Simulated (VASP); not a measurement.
Ca2TeS: single point with PBE

Crystal: Ca2TeS.

```
S Te Ca
1.0
     2.12839    1.22883    7.01392
    -2.12839    1.22883    7.01392
     0.00000   -2.45765    7.01392
S Te Ca
1 1 2
Direct
  0.00000 0.00000 0.00000
  0.50000 0.50000 0.50000
  0.25833 0.25833 0.25833
  0.74167 0.74167 0.74167
```

```json
{
 "Program": "VASP 6.6.1",
 "Task": "single point",
 "Functional": "PBE",
 "Potentials or basis": "VASP PAW PBE potentials, release 64 (S, Te, Ca_sv)",
 "Cutoff": "500 eV",
 "k mesh": "4 × 4 × 4",
 "Occupations": "gaussian, width 0.01 eV",
 "Spin": "no spin polarisation",
 "Dipole correction": "no",
 "Further INCAR settings": "ALGO = Normal; EDIFF = 1e-06; NBANDS = 24"
}
```

```json
{
 "Pressure": "0.5 GPa",
 "Largest force": "0.021 eV/Å",
 "Band gap on the k mesh": "1.37 eV (least direct gap 2.26 eV)"
}
```

Forces in eV/Å, atoms in the order of the input:
```
S    0.000  0.000  0.000
Te   0.000  0.000  0.000
Ca   0.000  0.000  0.021
Ca   0.000  0.000 -0.021
```

Stress tensor (GPa, compression positive):
```
0.57 0.00 0.00
0.00 0.57 0.00
0.00 0.00 0.45
```

Levels at points of the mesh, in eV from the valence-band top:
```tsv
k point	band 13	band 14	band 15	band 16	band 17	band 18	band 19	band 20
(0.00, 0.00, 0.00)	-2.08	-0.61	0.00	0.00	2.59	2.97	2.97	3.05
(0.50, 0.00, 0.00)	-2.39	-2.21	-1.87	-0.90	2.41	2.96	4.58	4.69
(0.50, 0.50, 0.00)	-2.21	-1.83	-1.37	-0.88	1.37	3.64	4.21	4.21
(0.50, 0.50, 0.50)	-1.98	-1.98	-0.30	-0.30	2.96	3.15	3.42	3.42
```

Wall time 110 s on 1 thread of Intel(R) Xeon(R) Processor (Emerald Rapids), on a shared host, peak memory 0.39 GiB.

Caveat: the k points lie up to 0.43 Å⁻¹ apart; spin-orbit coupling is left out, which moves the levels of the heavy elements. A k mesh can miss the band edges.
